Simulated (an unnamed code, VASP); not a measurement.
**One calculation of RbCl, two programs**

The input POSCAR:

```
RbCl
1.0
    0.0000000000      3.3057261382      3.3057261382
    3.3057261382      0.0000000000      3.3057261382
    3.3057261382      3.3057261382      0.0000000000
Rb Cl
1 1
Direct
    0.0000000000      0.0000000000      0.0000000000
    0.5000000000      0.5000000000      0.5000000000
```

File INCAR.step1:

```
PREC = Accurate
ENCUT = 440
EDIFF = 1E-5
ISMEAR = 0
SIGMA = 0.01
LREAL = F
LASPH = T
NELM = 120
ALGO = Normal
ISIF = 2
LWAVE = T
LCHARG = F
NBANDS = 15
GGA = PE
GGA_COMPAT = F
```

The input INCAR.step2:

```
PREC = Accurate
ENCUT = 440
EDIFF = 1E-6
ISMEAR = 0
SIGMA = 0.01
LREAL = F
LASPH = T
NELM = 120
ALGO = Normal
ISIF = 2
LWAVE = F
LCHARG = F
METAGGA = R2SCAN
LHFCALC = T
AEXX = 0.1
LMIXTAU = T
PRECFOCK = Normal
NBANDS = 15
ISTART = 1
GGA_COMPAT = F
```

File KPOINTS:

```
regular mesh
0
Gamma
  4 4 4
```

Input for the unnamed code:

```yaml
crystal:
  lattice:
    - [0.0, 3.3057261382, 3.3057261382]
    - [3.3057261382, 0.0, 3.3057261382]
    - [3.3057261382, 3.3057261382, 0.0]
  atoms:
    - { symbol: Rb, position: [0.0, 0.0, 0.0] }
    - { symbol: Cl, position: [0.5, 0.5, 0.5] }
kpoints:
  mp_grid: { grid: [4, 4, 4] }
  band_path:
    path:
      - [0.0, 0.0, 0.0]
      - [0.5, 0.0, 0.5]
      - [0.625, 0.25, 0.625]
      - [0.375, 0.375, 0.75]
      - [0.5, 0.5, 0.5]
      - [0.5, 0.25, 0.75]
    npoints: 1
hamiltonian:
  xc: r2scanh
scf:
  occupations: { method: fixed }
  n_extra_bands: 4
output:
  forces: true
  stress: true
  eigenvalues: true
```

Alike in both runs: task single point; functional r2SCANh; k mesh 4 × 4 × 4; no spin polarisation.

|  | VASP | unnamed code |
| --- | --- | --- |
| version | VASP 6.6.1 | unnamed code |
| potentials or method | VASP PAW PBE potentials, release 64 (Rb_sv, Cl) | plane waves, PAW |
| plane-wave cutoff (eV) | 440 | 500 |
| occupations | gaussian, width 0.01 eV | fixed |
| valence electrons in the cell | 16 | 16 |

The unnamed code gave:

* gap on the k mesh at the Fermi level (eV): 6.25
* pressure (GPa): 0.0

Q: Which values does VASP return?

A: gap on the k mesh at the Fermi level (eV): 6.25; pressure (GPa): -0.1.

VASP's potentials were made for PBE, not for r2SCANh. The unnamed code's warnings: stress exchange threshold loose, stress scf threshold loose.

Cost of the runs:

- unnamed code: 21 s of wall time on 2 threads (processor not recorded), started by `dft run input.yaml --threads 2 --pin off --max-ram 2211MiB --backend cpu --events-out ev --progress --plain --runs-dir out`.

Each run was timed once on a host shared with other jobs, which can slow it. A run may also have computed things that aren't shown. The unnamed code was a development build.
